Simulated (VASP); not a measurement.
AgCl:

```
Ag Cl
1.0
     0.00000    2.77266    2.77266
     2.77266    0.00000    2.77266
     2.77266    2.77266    0.00000
Ag Cl
1 1
Cartesian
  0.0000 0.0000 0.0000
  2.7727 2.7727 2.7727
```

- Program: VASP 6.6.1
- Task: relaxation of cell and atoms
- Functional: LDA
- Potentials or basis: VASP PAW LDA potentials, release 64 (Ag, Cl)
- Cutoff: 500 eV
- k mesh: 8 × 8 × 8
- Occupations: gaussian, width 0.02 eV
- Spin: no spin polarisation

At the start: pressure -5.6 GPa; volume 21.32 Å³/atom.

Q: How do energy, volume and symmetry change on relaxing?

A: Over 3 steps the energy falls by 41.1 meV/atom and the volume is 19.19 Å³/atom (-10.0 %); space group Fm-3m (No. 225, to 0.1 Å) before and after.

The path:
```
step  energy change (eV)  largest force (eV/Å)  pressure (GPa)  volume (Å³)
   1              0.0000                0.0000           -5.55        42.63
   2             -0.0821                0.0000            0.28        38.23
   3             -0.0822                0.0000            0.00        38.38
```

Final structure:
```yaml
crystal:
  lattice:
    - [0.00000, 2.67730, 2.67730]
    - [2.67730, 0.00000, 2.67730]
    - [2.67730, 2.67730, 0.00000]
  atoms:
    - { symbol: Ag, position: [0.00000, 0.00000, 0.00000] }
    - { symbol: Cl, position: [0.50000, 0.50000, 0.50000] }
```

Cost: the LDA cell relaxation behind this (2 atoms in its input) took 22 s on one MPI rank of Intel Xeon 8481C. The command was `mpirun -np 1 vasp_std > vasp.out`. The host was shared with other jobs, which can slow a run.
